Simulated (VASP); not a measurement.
A run of VASP 6.6.1 is set up as follows.

INCAR

```
  PREC = Accurate
  ENCUT = 520
  EDIFF = 1E-6
  ISMEAR = 0
  SIGMA = 0.05
  LREAL = F
  LASPH = T
  NELM = 150
  ALGO = Normal
  ISIF = 2
  LWAVE = F
  LCHARG = F
  ISPIN = 2
  MAGMOM = 0.05 0
  LORBIT = 11
  LMAXMIX = 4
  GGA = PS
  NBANDS = 20
```

File KPOINTS:

```
regular mesh
0
Gamma
  10 10 10
```

The input POSCAR:

```
CuS
1.0
    0.0000000000      2.6172065432      2.6172065432
    2.6172065432      0.0000000000      2.6172065432
    2.6172065432      2.6172065432      0.0000000000
Cu S
1 1
Direct
    0.0000000000      0.0000000000      0.0000000000
    0.2500000000      0.2500000000      0.2500000000
```

Potentials or basis: VASP PAW PBE potentials, release 64 (Cu, S).

The run is started by

```sh
$ cat potpaw_PBE.64/Cu/POTCAR potpaw_PBE.64/S/POTCAR > POTCAR
$ mpirun -np 1 vasp_std > vasp.out
```

(1) Estimate the net moment.

(2) Predict the pressure.

## Answers

(1) 0.00 μB per cell.

(2) -5.3 GPa.

Caveat: the cell stands under tension; the PAW data sets were made with another functional, which shifts forces and pressure a little.

Cost: the PBEsol single point behind this (2 atoms in its input) needed 29 s on one MPI rank of Intel Xeon 8481C. The host was shared with other jobs, which can slow a run.
